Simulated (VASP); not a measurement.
# HBr (Cmc2_1) in VASP: notebook

Runs on HBr. Level: r2SCAN+rVV10. Tasks: single point, relaxation of cell and atoms.

All numbers are computed with VASP 6.6.1; they aren't measurements. Logs are shortened: lines on timing, memory, paths and dates and some standing lists are left out, and cuts for length are marked.

## Step 1: The cell of the first run

Symmetry: Cmc2_1, No. 36, orthorhombic system. The conventional cell has a = 6.113 Å, b = 5.226 Å, c = 5.383 Å, α = 90.00°, β = 90.00°, γ = 90.00°. Within 1.9 Å of H (site symmetry m) lie 1 Br at 1.45 Å. Br (site symmetry m) has 1 H at 1.45 Å within 1.9 Å.

## Step 2: Single point, r2SCAN+rVV10

Input file POSCAR:

```
HBr
1.0
    3.0562773598     -2.6130100663      0.0000000000
    3.0562773598      2.6130100663      0.0000000000
    0.0000000000      0.0000000000      5.3827797170
H Br
2 2
Direct
    0.9400964320      0.0599035680      0.1843387224
    0.0599035680      0.9400964320      0.6843387224
    0.7427133868      0.2572866132     -0.0053387224
    0.2572866132      0.7427133868      0.4946612776
```

Input file INCAR.step1:

```
ALGO = Normal
EDIFF = 1E-4
ENCUT = 520
GGA = PE
ISMEAR = -1
LASPH = True
LCHARG = False
LREAL = False
LWAVE = True
NBANDS = 16
NELM = 80
PREC = Accurate
SIGMA = 0.02
```

Input file INCAR.step2:

```
ALGO = Normal
BPARAM = 11.95
CPARAM = 0.0093
EDIFF = 1E-6
ENCUT = 520
ISIF = 2
ISMEAR = -1
ISTART = 1
IVDW_NL = 2
LASPH = True
LCHARG = False
LMIXTAU = True
LREAL = False
LUSE_VDW = True
LWAVE = False
METAGGA = R2SCAN
NBANDS = 16
NELM = 80
PREC = Accurate
SIGMA = 0.02
```

Input file KPOINTS:

```
k-points
0
Gamma
  6 6 4
```

Potentials or basis: VASP PAW PBE potentials, release 64 (H, Br).

Started as:

```sh
> cat potpaw_PBE.64/H/POTCAR potpaw_PBE.64/Br/POTCAR > POTCAR
> cp INCAR.step1 INCAR
> mpirun -np 1 vasp_std > vasp.out
> cp INCAR.step2 INCAR
> mpirun -np 1 vasp_std > vasp.out
```

OUTCAR:

```text
BPARAM = 11.95
   EDIFF = 1E-6
   ENCUT = 520
   ISIF = 2
   ISMEAR = -1
   ISTART = 1
   IVDW_NL = 2
   LASPH = True
   LREAL = False
   METAGGA = R2SCAN
   NELM = 80
   PREC = Accurate

 ion  position               nearest neighbor table
   1  0.940  0.060  0.184-   3 1.45
   2  0.060  0.940  0.684-   4 1.45
   3  0.743  0.257  0.995-   1 1.45
   4  0.257  0.743  0.495-   2 1.45

  LATTYP: Found a base centered orthorhombic cell.
 ALAT       =     5.2260201326
 B/A-ratio  =     1.1696385709
 C/A-ratio  =     1.0299959779

  Lattice vectors:

 A1 = (  -3.0562773598,  -2.6130100663,   0.0000000000)
 A2 = (   3.0562773598,  -2.6130100663,   0.0000000000)
 A3 = (   0.0000000000,   0.0000000000,   5.3827797170)

Analysis of symmetry for initial positions (statically):
=====================================================================
 Subroutine PRICEL returns:
 Original cell was already a primitive cell.

 Routine SETGRP: Setting up the symmetry group for a
 base centered orthorhombic supercell.

 Subroutine GETGRP returns: Found  4 space group operations
 (whereof  2 operations were pure point group operations)
 out of a pool of  8 trial point group operations.

The static configuration has the point symmetry C_1h.
 The point group associated with its full space group is C_2v.

Analysis of symmetry for dynamics (positions and initial velocities):
=====================================================================
 Subroutine PRICEL returns:
 Original cell was already a primitive cell.

 Routine SETGRP: Setting up the symmetry group for a
 base centered orthorhombic supercell.

 Subroutine GETGRP returns: Found  4 space group operations
 (whereof  2 operations were pure point group operations)
 out of a pool of  8 trial point group operations.

The dynamic configuration has the point symmetry C_1h.
 The point group associated with its full space group is C_2v.

 Subroutine INISYM returns: Found  4 space group operations
 (whereof  2 operations are pure point group operations),
 and found     1 'primitive' translations

----------------------------------------------------------------------------------------

                                     Primitive cell

  volume of cell :      85.9747

  direct lattice vectors                    reciprocal lattice vectors
     3.056277360 -2.613010066  0.000000000     0.163597717 -0.191350200  0.000000000
     3.056277360  2.613010066  0.000000000     0.163597717  0.191350200  0.000000000
     0.000000000  0.000000000  5.382779717     0.000000000  0.000000000  0.185777619

  length of vectors
     4.021026350  4.021026350  5.382779717     0.251752085  0.251752085  0.185777619

  position of ions in fractional coordinates (direct lattice)
     0.940096432  0.059903568  0.184338722
     0.059903568  0.940096432  0.684338722
     0.742713387  0.257286613  0.994661278
     0.257286613  0.742713387  0.494661278

  ion indices of the primitive-cell ions
   primitive index   ion index
                 1           1
                 2           2
                 3           3
                 4           4

----------------------------------------------------------------------------------------

 KPOINTS: k-points

Automatic generation of k-mesh.
 Grid dimensions read from file:
 generate k-points for:    6    6    4

 Generating k-lattice:

  Cartesian coordinates                     Fractional coordinates (reciprocal lattice)
     0.027266286 -0.031891700  0.000000000     0.166666667  0.000000000  0.000000000
     0.027266286  0.031891700  0.000000000     0.000000000  0.166666667  0.000000000
     0.000000000  0.000000000  0.046444405     0.000000000  0.000000000  0.250000000

  Length of vectors
     0.041958681  0.041958681  0.046444405

  Shift w.r.t. Gamma in fractional coordinates (k-lattice)
     0.000000000  0.000000000  0.000000000

 Subroutine IBZKPT returns following result:
 ===========================================

 Found     39 irreducible k-points:

 Following reciprocal coordinates:
            Coordinates               Weight
  0.000000  0.000000  0.000000      1.000000
  0.166667  0.000000  0.000000      4.000000
  0.333333 -0.000000  0.000000      4.000000
  0.500000  0.000000  0.000000      2.000000
  0.166667  0.166667  0.000000      2.000000
  0.333333  0.166667  0.000000      4.000000
[... 16 lines left out ...]
  0.333333  0.333333  0.250000      4.000000
  0.500000  0.333333  0.250000      8.000000
 [... further k-points ...]
   k-points           NKPTS =     39   k-points in BZ     NKDIM =     39   number of bands    NBANDS=     16
   number of dos      NEDOS =    301   number of ions     NIONS =      4
   total plane-waves  NPLWV =  36000
   dimension x,y,z NGX =    30 NGY =   30 NGZ =   40
   dimension x,y,z NGXF=    60 NGYF=   60 NGZF=   80
   ions per type =               2   2
   NGX,Y,Z   is equivalent  to a cutoff of  12.40, 12.40, 12.35 a.u.
   NGXF,Y,Z  is equivalent  to a cutoff of  24.81, 24.81, 24.71 a.u.
 SYSTEM =  unknown system
   PREC   = accura    normal or accurate (medium, high low for compatibility)
   ISTART =      1    job   : 0-new  1-cont  2-samecut
   ICHARG =      0    charge: 1-file 2-atom 10-const
   ISPIN  =      1    spin polarized calculation?
   LNONCOLLINEAR =      F non collinear calculations
   LSORBIT =      F    spin-orbit coupling
   LASPH  =      T    aspherical Exc in radial PAW
   ENCUT  =  520.0 eV  38.22 Ry    6.18 a.u.   7.48  7.48 10.01*2*pi/ulx,y,z
   NELM   =     80;   NELMIN=  2; NELMDL=  0     # of ELM steps
   EDIFF  = 0.1E-05   stopping-criterion for ELM
   LREAL  =      F    real-space projection
   EDIFFG = 0.1E-04   stopping-criterion for IOM
   NSW    =      0    number of steps for IOM
   IBRION =     -1    ionic relax: 0-MD 1-quasi-New 2-CG
   NFREE  =      0    steps in history (QN), initial steepest desc. (CG)
   ISIF   =      2    stress and relaxation
   ISYM   =      2    0-nonsym 1-usesym 2-fastsym
   POTIM  = 0.5000    time-step for ionic-motion
   TEBEG  =    0.0;   TEEND  =   0.0 temperature during run
   PSTRESS=    0.0 pullay stress
   NELECT =      16.0000    total number of electrons
   NUPDOWN=      -1.0000    fix difference up-down
   EMIN   =  10.00;   EMAX   =-10.00  energy-range for DOS
   EFERMI =   0.00;   METHOD = LEGACY
   ISMEAR =    -1;   SIGMA  =   0.02  broadening in eV -4-tet -1-fermi 0-gaus
   EFERMI_NEDOS =   21; number of points for ismear=-14 and -15
   IALGO  =     38    algorithm
   IMIX   =      4    mixing-type and parameters
     AMIX     =   0.40;   BMIX     =  1.00
     AMIX_MAG =   1.60;   BMIX_MAG =  1.00
  volume/ion in A,a.u.               =      21.49       145.05
  Fermi-wavevector in a.u.,A,eV,Ry     =   0.934669  1.766269 11.886142  0.873607
  Thomas-Fermi vector in A             =   2.061498
   LORBIT       =      0    0 simple, 1 ext, 2 COOP (PROOUT), +10 PAW based schemes
   METAGGA = R2SCAN    functional components
   LHFCALC =     F    Hartree Fock is set to
   AEXX    =    0.0000 exact exchange contribution
   IVDW_NL    =     2    kernel type
   BPARAM     =11.9500
   IVDW    =     0    specifies the selected vdW correction
   LEPSILON=     F    determine dielectric tensor
   LRPA    =     F    only Hartree local field effects (RPA)
 non-spin polarized calculation
  energy-cutoff  :      520.00
  volume of cell :       85.97
 maximum number of plane-waves:      2342
 NGX is ok and might be reduce to    30
   NGX = 15   NGY = 15   NGZ = 21

 number of electron      16.0000007 magnetization

 Free energy of the ion-electron system (eV)
  ---------------------------------------------------
  ext. energy  EPLUGINS =         0.00000000
  ---------------------------------------------------
  free energy    TOTEN  =       -34.01643447 eV

  energy without entropy =      -34.01643447  energy(sigma->0) =      -34.01643447

 E-fermi :  -1.4502     XC(G=0):  -7.9450

 val. band max:       -1.8719760188   @ k =   0.0000   0.0000   0.0000
 cond. band min:       3.2756915183   @ k =   0.0000   0.0000   0.0000
 fundamental gap:      5.1476675371
 Fermi energy:        -1.4502415910

 k-point     1 :       0.0000    0.0000    0.0000
  band No.  band energies     occupation
      1     -16.7707      2.00000
      2     -15.9647      2.00000
      3      -6.9449      2.00000
      4      -6.0664      2.00000
      5      -2.5415      2.00000
      6      -2.4313      2.00000
[... 8 lines left out ...]
     15      10.8819      0.00000
     16      12.0631      0.00000

 k-point     2 :       0.1667    0.0000    0.0000
  band No.  band energies     occupation
      1     -16.7037      2.00000
      2     -15.9858      2.00000
      3      -6.8844      2.00000
      4      -6.1045      2.00000
      5      -2.8164      2.00000
      6      -2.6381      2.00000
[... 8 lines left out ...]
     15      10.7472      0.00000
     16      11.1192      0.00000

 k-point     3 :       0.3333   -0.0000    0.0000
  band No.  band energies     occupation
      1     -16.5392      2.00000
      2     -16.0575      2.00000
      3      -6.7717      2.00000
      4      -6.1694      2.00000
      5      -3.3535      2.00000
      6      -3.1035      2.00000
[... 8 lines left out ...]
     15       9.8229      0.00000
     16      10.3602      0.00000

 k-point     4 :       0.5000    0.0000    0.0000
  band No.  band energies     occupation
      1     -16.4185      2.00000
      2     -16.1314      2.00000
      3      -6.7255      2.00000
      4      -6.1896      2.00000
      5      -3.5703      2.00000
      6      -3.3570      2.00000
[... 8 lines left out ...]
     15       9.4311      0.00000
     16      10.0226      0.00000
[... 324 lines left out ...]
 k-point    22 :      -0.1667    0.1667    0.2500
  band No.  band energies     occupation
      1     -16.5247      2.00000
      2     -16.1260      2.00000
      3      -6.8054      2.00000
      4      -6.2311      2.00000
      5      -3.0901      2.00000
      6      -2.8267      2.00000
[... 8 lines left out ...]
     15      11.0624      0.00000
     16      11.4169      0.00000

 k-point    23 :       0.3333    0.3333    0.2500
  band No.  band energies     occupation
      1     -16.4150      2.00000
      2     -16.0293      2.00000
      3      -6.5673      2.00000
      4      -6.4909      2.00000
      5      -3.6607      2.00000
      6      -3.0866      2.00000
[... 8 lines left out ...]
     15      10.9424      0.00000
     16      11.2231      0.00000

 k-point    24 :       0.5000    0.3333    0.2500
  band No.  band energies     occupation
      1     -16.3409      2.00000
      2     -16.0472      2.00000
      3      -6.6839      2.00000
      4      -6.4474      2.00000
      5      -3.8021      2.00000
      6      -3.1600      2.00000
[... 8 lines left out ...]
     15      11.2543      0.00000
     16      11.9582      0.00000

 [... further k-points ...]

------------------------ aborting loop because EDIFF is reached ----------------------------------------

  FORCE on cell =-STRESS in cart. coord.  units (eV):
  Direction    XX          YY          ZZ          XY          YZ          ZX
  --------------------------------------------------------------------------------------
  -------------------------------------------------------------------------------------
  Total       -0.0044873      0.0209130      0.0237680      0.0000000      0.0000000      0.0000000
  in kB       -0.0836231      0.3897241      0.4429273      0.0000000      0.0000000      0.0000000
  external PRESSURE =       0.2496761 kB  Pullay stress =       0.0000000 kB

 VOLUME and BASIS-vectors are now :
 -----------------------------------------------------------------------------
  energy-cutoff  :      520.00
  volume of cell :       85.97
      direct lattice vectors                 reciprocal lattice vectors
     3.056277360 -2.613010066  0.000000000     0.163597717 -0.191350200  0.000000000
     3.056277360  2.613010066  0.000000000     0.163597717  0.191350200  0.000000000
     0.000000000  0.000000000  5.382779717     0.000000000  0.000000000  0.185777619

 POSITION                                       TOTAL-FORCE (eV/Angst)
 -----------------------------------------------------------------------------------
      3.05628     -2.29995      0.99225         0.000000     -0.015186      0.014935
      3.05628      2.29995      3.68364         0.000000      0.015186      0.014935
      3.05628     -1.26843      5.35404         0.000000      0.011520     -0.014935
      3.05628      1.26843      2.66265         0.000000     -0.011520     -0.014935
 -----------------------------------------------------------------------------------
    total drift:                                0.000000     -0.000000     -0.000063

  FREE ENERGIE OF THE ION-ELECTRON SYSTEM (eV)
  ---------------------------------------------------
  free  energy   TOTEN  =       -34.0164344677 eV

  energy  without entropy=      -34.0164344677  energy(sigma->0) =      -34.01643447
```

Wall time 1.8 min (1 thread of AMD EPYC 9R45 (Zen 5), shared host); peak memory 0.32 GiB.

Results:

| Quantity | Value |
| --- | --- |
| Free energy | -34.0164 eV |
| Pressure | 0.0 GPa |
| Largest force | 0.021 eV/Å |
| Band gap on the k mesh | 5.15 eV |

Forces in eV/Å, atoms in the order of the input:
```
H    0.000 -0.015  0.015
H    0.000  0.015  0.015
Br   0.000  0.012 -0.015
Br   0.000 -0.012 -0.015
```

Levels at points of the mesh, in eV from the valence-band top:
| k point | band 5 | band 6 | band 7 | band 8 | band 9 | band 10 | band 11 | band 12 |
| --- | --- | --- | --- | --- | --- | --- | --- | --- |
| (0.00, 0.00, 0.00) | -0.67 | -0.56 | -0.44 | 0.00 | 5.15 | 6.19 | 7.03 | 8.56 |
| (0.50, 0.00, 0.00) | -1.70 | -1.49 | -0.64 | -0.51 | 7.05 | 7.49 | 9.34 | 9.50 |
| (0.50, 0.50, 0.00) | -2.26 | -1.04 | -0.88 | -0.69 | 5.24 | 5.54 | 7.01 | 8.36 |
| (0.00, 0.00, 0.50) | -1.11 | -1.11 | -0.28 | -0.28 | 7.38 | 7.38 | 8.45 | 8.45 |
| (0.50, 0.00, 0.50) | -1.12 | -1.12 | -0.35 | -0.35 | 5.97 | 5.97 | 8.87 | 8.87 |
| (0.50, 0.50, 0.50) | -1.57 | -1.57 | -1.38 | -1.38 | 6.90 | 6.90 | 9.14 | 9.14 |

Caveat: the PAW data sets were made with another functional, which shifts forces and pressure a little. A k mesh can miss the band edges.

## Step 3: Relaxation of cell and atoms, r2SCAN+rVV10

This run uses another cell than the first one, of 22.52 Å³/atom.

Input file POSCAR:

```
HBr
1.0
    3.1910470805     -2.6443309315      0.0000000000
    3.1910470805      2.6443309315      0.0000000000
    0.0000000000      0.0000000000      5.3364750114
H Br
2 2
Direct
    0.9484041034      0.0515958966      0.1878465372
    0.0515958966      0.9484041034      0.6878465372
    0.7529851936      0.2470148064     -0.0088465372
    0.2470148064      0.7529851936      0.4911534628
```

Input file INCAR.step1:

```
  PREC = Accurate
  ENCUT = 600
  ISMEAR = -1
  SIGMA = 0.02
  LREAL = False
  LASPH = True
  NELM = 100
  GGA = PE
  ALGO = Normal
  EDIFF = 1E-4
  LWAVE = True
  LCHARG = False
```

Input file INCAR.step2:

```
  PREC = Accurate
  ENCUT = 600
  EDIFF = 1E-6
  ISMEAR = -1
  SIGMA = 0.02
  LREAL = False
  LASPH = True
  NELM = 100
  ALGO = Normal
  ISIF = 3
  LWAVE = False
  LCHARG = False
  METAGGA = R2SCAN
  LMIXTAU = True
  LUSE_VDW = True
  IVDW_NL = 2
  BPARAM = 11.95
  CPARAM = 0.0093
  IBRION = 2
  NSW = 80
  EDIFFG = -0.005
  ISTART = 1
```

Input file KPOINTS:

```
regular mesh
0
Gamma
  6 6 4
```

Potentials or basis: VASP PAW PBE potentials, release 64 (H, Br).

Started as:

```sh
> cat potpaw_PBE.64/H/POTCAR potpaw_PBE.64/Br/POTCAR > POTCAR
> cp INCAR.step1 INCAR
> mpirun -np 1 vasp_std > vasp.out
> cp INCAR.step2 INCAR
> mpirun -np 1 vasp_std > vasp.out
```

Wall time 54 min (1 thread of AMD EPYC 9R45 (Zen 5), shared host); peak memory 0.48 GiB.

It converged, with:

| Quantity | Value |
| --- | --- |
| Free energy | -34.0191 eV |
| Relaxed volume | 21.47 Å³/atom |
| Relaxed cell | a = 4.021 Å, b = 4.021 Å, c = 5.378 Å, α = 90.00°, β = 90.00°, γ = 81.07° |
| Space group after relaxing (to 0.1 Å) | Cmc2_1 (No. 36) |
| Energy gained by relaxing | 3.2 meV/atom |
| Ionic steps | 35 |
| Pressure after relaxing | 0.0 GPa |
| Largest force after relaxing | 0.005 eV/Å |
| Band gap on the k mesh | 5.15 eV |

Forces on the atoms (eV/Å):
```
H    0.000  0.004 -0.001
H    0.000 -0.004 -0.001
Br   0.000  0.000  0.001
Br   0.000  0.000  0.001
```

The path:
```tsv
step	energy change (eV)	largest force (eV/Å)	pressure (GPa)	volume (Å³)
1	0.0000	0.2328	-0.66	90.06
2	0.0014	0.3746	0.56	88.85
3	-0.0034	0.0773	-0.11	89.50
4	-0.0045	0.0720	-0.11	89.23
5	-0.0072	0.0583	-0.09	88.41
6	-0.0108	0.0300	-0.01	86.78
7	-0.0099	0.0298	0.20	83.54
8	-0.0119	0.0123	0.07	85.42
9	-0.0120	0.0556	-0.06	85.76
10	-0.0120	0.0537	-0.07	85.75
11	-0.0121	0.0513	-0.06	85.79
12	-0.0122	0.0437	-0.06	85.92
13	-0.0124	0.0286	-0.05	86.18
14	-0.0124	0.0095	-0.03	86.69
15	-0.0125	0.0072	-0.04	86.55
16	-0.0125	0.0102	-0.03	86.50
17	-0.0125	0.0081	-0.04	86.54
18	-0.0125	0.0057	-0.03	86.50
19	-0.0125	0.0204	-0.01	86.37
20	-0.0125	0.0281	0.03	86.32
21	-0.0125	0.0226	0.02	86.36
22	-0.0125	0.0216	0.04	86.37
23	-0.0125	0.0058	-0.01	86.39
24	-0.0125	0.0064	-0.02	86.39
25	-0.0125	0.0068	-0.04	86.39
26	-0.0125	0.0078	-0.03	86.36
27	-0.0125	0.0101	-0.02	86.31
28	-0.0126	0.0164	-0.04	86.20
29	-0.0126	0.0299	-0.05	86.00
30	-0.0126	0.0248	-0.04	86.07
31	-0.0126	0.0240	-0.06	86.07
32	-0.0126	0.0213	-0.03	86.04
33	-0.0126	0.0164	-0.03	86.00
34	-0.0126	0.0066	0.01	85.91
35	-0.0126	0.0046	0.01	85.89
```

Final structure:
```yaml
crystal:
  lattice:
    - [3.05574, -2.61292, 0.00000]
    - [3.05574, 2.61292, 0.00000]
    - [0.00000, 0.00000, 5.37849]
  atoms:
    - { symbol: H, position: [0.94216, 0.05784, 0.18427] }
    - { symbol: H, position: [0.05784, 0.94216, 0.68427] }
    - { symbol: Br, position: [0.74393, 0.25607, 0.99473] }
    - { symbol: Br, position: [0.25607, 0.74393, 0.49473] }
```

Levels at points of the mesh, in eV from the valence-band top:
| k point | band 4 | band 5 | band 6 | band 7 | band 8 | band 9 | band 10 | band 11 | band 12 |
| --- | --- | --- | --- | --- | --- | --- | --- | --- | --- |
| (0.00, 0.00, 0.00) | -4.19 | -0.67 | -0.56 | -0.44 | 0.00 | 5.15 | 6.19 | 7.02 | 8.55 |
| (0.50, 0.00, 0.00) | -4.31 | -1.71 | -1.48 | -0.64 | -0.51 | 7.05 | 7.50 | 9.34 | 9.50 |
| (0.50, 0.50, 0.00) | -4.65 | -2.26 | -1.03 | -0.88 | -0.69 | 5.24 | 5.54 | 7.01 | 8.36 |
| (0.00, 0.00, 0.50) | -4.45 | -1.12 | -1.12 | -0.28 | -0.28 | 7.38 | 7.38 | 8.45 | 8.45 |
| (0.50, 0.00, 0.50) | -4.91 | -1.12 | -1.12 | -0.35 | -0.35 | 5.97 | 5.97 | 8.87 | 8.87 |
| (0.50, 0.50, 0.50) | -4.65 | -1.57 | -1.57 | -1.38 | -1.38 | 6.90 | 6.90 | 9.14 | 9.14 |

Caveat: the PAW data sets were made with another functional, which shifts forces and pressure a little.
